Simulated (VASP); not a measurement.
Here is a VASP 6.6.1 calculation.

INCAR

```
SYSTEM = Si23BO48
PREC     = Accurate       ! precision mode
ENCUT    = 520            ! plane-wave cutoff, eV
EDIFF    = 1E-6           ! SCF threshold, eV
ISMEAR   = -1             ! smearing method
SIGMA    = 0.05           ! smearing width, eV
LREAL    = Auto         
LASPH    = .TRUE.         ! aspherical terms in the spheres
NELM     = 120            ! most SCF steps
ALGO     = Normal         ! electronic algorithm
ISIF     = 2              ! what is computed and relaxed
LWAVE    = .FALSE.        ! write WAVECAR
LCHARG   = .FALSE.        ! write CHGCAR
GGA      = PS             ! functional
NELECT   = 384.0        
NBANDS   = 234            ! bands
GGA_COMPAT= .FALSE.
```

The input KPOINTS:

```
Automatic mesh
0
G
  1 1 1
  0 0 0
```

File POSCAR:

```
Si23BO48
1.0
    9.9016390000      0.0000000000      0.0000000000
   -4.9508190000      8.5750710000      0.0000000000
    0.0000000000      0.0000000000     10.8858800000
Si B O
23 1 48
Direct
    0.2380860000      0.9979770000      0.1680800000
    0.2345990000      0.0114610000      0.6583060000
    0.2353160000      0.4988600000      0.1681200000
    0.2391390000      0.4881280000      0.6575260000
    0.7460310000      0.0052820000      0.1695670000
    0.7330700000      0.9997910000      0.6666960000
    0.7280420000      0.4983720000      0.1706620000
    0.7408920000      0.5034760000      0.6669310000
    0.0116560000      0.2345700000      0.3420640000
    0.9978670000      0.2379920000      0.8323020000
    0.9998710000      0.7332040000      0.3336750000
    0.0052220000      0.7459300000      0.8308070000
    0.4882810000      0.2391960000      0.3428110000
    0.4988210000      0.2351880000      0.8322150000
    0.5036230000      0.7408800000      0.3334090000
    0.4982640000      0.7280420000      0.8296640000
    0.2607890000      0.2608100000      0.0001480000
    0.2653090000      0.7623840000      0.9991790000
    0.2638650000      0.7620220000      0.5006270000
    0.7624080000      0.2653550000      0.0012310000
    0.7621920000      0.2638770000      0.4996730000
    0.7649510000      0.7649930000      0.0001370000
    0.7669300000      0.7668610000      0.5002110000
    0.2616670000      0.2615440000      0.5001990000
    0.2044850000      0.1257030000      0.1036350000
    0.2078800000      0.1422350000      0.5978880000
    0.2001040000      0.6255990000      0.1024530000
    0.2131080000      0.6276610000      0.6036220000
    0.7167710000      0.1381750000      0.1098130000
    0.7010360000      0.1305310000      0.6063630000
    0.7052860000      0.6347110000      0.1082810000
    0.7093670000      0.6344790000      0.6062120000
    0.3671470000      0.0755270000      0.2749220000
    0.3683080000      0.0782120000      0.7662170000
    0.3731510000      0.5827320000      0.2685140000
    0.3709170000      0.5660380000      0.7670100000
    0.8802160000      0.0746290000      0.2737960000
    0.8615770000      0.0748870000      0.7756000000
    0.8633390000      0.5719680000      0.2750440000
    0.8754640000      0.5823380000      0.7709160000
    0.4102890000      0.2881770000      0.4481700000
    0.4220650000      0.2922000000      0.9375100000
    0.4277900000      0.7987330000      0.4381420000
    0.4239340000      0.7836040000      0.9382400000
    0.9214950000      0.2865170000      0.4404170000
    0.9242690000      0.3010390000      0.9362400000
    0.9281920000      0.7949480000      0.4393910000
    0.9277200000      0.7952420000      0.9410200000
    0.1423930000      0.2077770000      0.4024660000
    0.1255240000      0.2042990000      0.8967720000
    0.1306070000      0.7010490000      0.3938730000
    0.1380850000      0.7166570000      0.8906190000
    0.6279290000      0.2132640000      0.3966080000
    0.6255350000      0.2000550000      0.8980280000
    0.6346750000      0.7094090000      0.3941110000
    0.6347270000      0.7054020000      0.8919550000
    0.0784230000      0.3683280000      0.2341920000
    0.0754730000      0.3669630000      0.7254050000
    0.0749540000      0.8618060000      0.2248390000
    0.0746020000      0.8800550000      0.7265310000
    0.5660610000      0.3710170000      0.2333450000
    0.5827210000      0.3728920000      0.7317230000
    0.5824600000      0.8755660000      0.2295100000
    0.5717320000      0.8633330000      0.7252630000
    0.2921900000      0.4221510000      0.0626790000
    0.2882550000      0.4101340000      0.5522560000
    0.3009860000      0.9242700000      0.0641180000
    0.2865680000      0.9213030000      0.5599790000
    0.7836690000      0.4240020000      0.0621580000
    0.7989460000      0.4277880000      0.5622200000
    0.7952410000      0.9277540000      0.0593050000
    0.7949250000      0.9280360000      0.5611270000
```

Potentials or basis: VASP PAW PBE potentials, release 64 (Si, B, O).

Launch:

```bash
$ cat potpaw_PBE.64/Si/POTCAR potpaw_PBE.64/B/POTCAR potpaw_PBE.64/O/POTCAR > POTCAR
$ mpirun -np 1 vasp_gam > vasp.out
```

(1) What does it give for the largest force?

Answers

(1) 0.068 eV/Å.

Caveat: the k points lie up to 0.73 Å⁻¹ apart; the cell carries a net charge on a neutralising background, which shifts energy and pressure; the PAW data sets were made with another functional, which shifts forces and pressure a little.

Cost: the PBEsol single point behind this (72 atoms in its input) took 10 min of wall time on one MPI rank of Intel Xeon 8259CL. The host was shared, so the time is rough.
